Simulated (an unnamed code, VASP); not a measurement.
# FeNi: VASP beside the unnamed code

```
Ni Fe
1.0
     2.54978    0.00000    0.00000
     0.00000    2.54978    0.00000
     0.00000    0.00000    3.60572
Ni Fe
1 1
Direct
  0.50000 0.50000 0.50000
  0.00000 0.00000 0.00000
```

Alike in both runs: task single point; functional PBEsol; k mesh 10 × 10 × 8; occupations fermi-dirac, width 0.05 eV; collinear spin.

```csv
,VASP,unnamed code
version,VASP 6.6.1,unnamed code
potentials or method,"VASP PAW PBE potentials, release 64 (Ni, Fe)",unnamed-code PAW
plane-wave cutoff (eV),520,420
valence electrons in the cell,18,34
```

The unnamed code gave:

```
gap on the k mesh at the Fermi level (eV)                     : none
pressure (GPa)                                                : -14.6
traceless stress, the component that is largest in VASP (GPa) : -0.11
net moment per atom (μB)                                      : 1.67
size of the moment on the site where the two differ most (μB) : 0.70
```

**Question.** Which values does VASP return?

**Answer.** gap on the k mesh at the Fermi level (eV): none; pressure (GPa): -14.3; traceless stress, the component that is largest in VASP (GPa): -0.01; net moment per atom (μB): 1.66; size of the moment on the site where the two differ most (μB): 0.64.

VASP's potentials were made for PBE, not for PBEsol. Site moments also hang on the region over which each program counts them. A gap of «none» marks a metal or a gap that the smearing closes. VASP's potentials hold 18 valence electrons a cell and the unnamed code's 34, so a difference there can come from the potentials and not from the codes.

Cost of the runs:

|  | VASP | unnamed code |
| --- | --- | --- |
| wall time | not given | 6.6 s |
| run on | 1 core | 2 threads |
| processor | Intel Xeon 8259CL | Arm Neoverse V1 |
| launch command | `mpirun -np 1 vasp_std > vasp.out` | `dft run input.yaml --threads 2 --pin off --max-ram 5632MiB --backend cpu --events-out ev --progress --plain --runs-dir out` |

Each time is that of a single run on a shared host, so it is rough. A time includes anything else that the run computed. The unnamed code was a development build. These times show the scale of the cost.
